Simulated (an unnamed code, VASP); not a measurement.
**KLiF2 in VASP and in the unnamed code**

```xyz
4
Lattice="1.5892 0.9175 5.5336 -1.5892 0.9175 5.5336 0.0000 -1.8350 5.5336" Properties=species:S:1:pos:R:3 pbc="T T T"
Li    1.5892    0.9175    5.5336
K     0.0000    0.0000    8.3004
F     0.0000    0.0000    4.4647
F     0.0000    0.0000   12.1360
```

Alike in both runs: task single point; functional r2SCAN; k mesh 8 × 8 × 8; no spin polarisation.

```csv
,VASP,unnamed code
version,VASP 6.6.1,unnamed code
potentials or method,"VASP PAW PBE potentials, release 64 (Li_sv, K_sv, F)","plane waves, PAW"
plane-wave cutoff (eV),520,500
occupations,"gaussian, width 0.01 eV",fixed
valence electrons in the cell,26,26
```

VASP gave:

- gap on the k mesh at the Fermi level (eV): 7.86
- rms of the force components (eV/Å): 0.086

Which values does the unnamed code return?

gap on the k mesh at the Fermi level (eV): 7.83; rms of the force components (eV/Å): 0.064.

VASP's potentials were made for PBE, not for r2SCAN. Atom by atom the forces differ by 0.022 eV/Å (rms over components).

Noted on VASP's run: the cutoff is under 1.25 times that of the potentials, so the pressure is a little rough.

Cost of the runs:

- unnamed code: 3.8 s of wall time on 2 threads of an Arm Neoverse V1, started by `dft run input.yaml --threads 2 --pin off --max-ram 2764MiB --backend cpu --events-out ev --progress --plain --runs-dir out`.

Each run was timed once on a host shared with other jobs, which can slow it. A time includes anything else that the run computed. The unnamed code was a development build. These times show the scale of the cost.
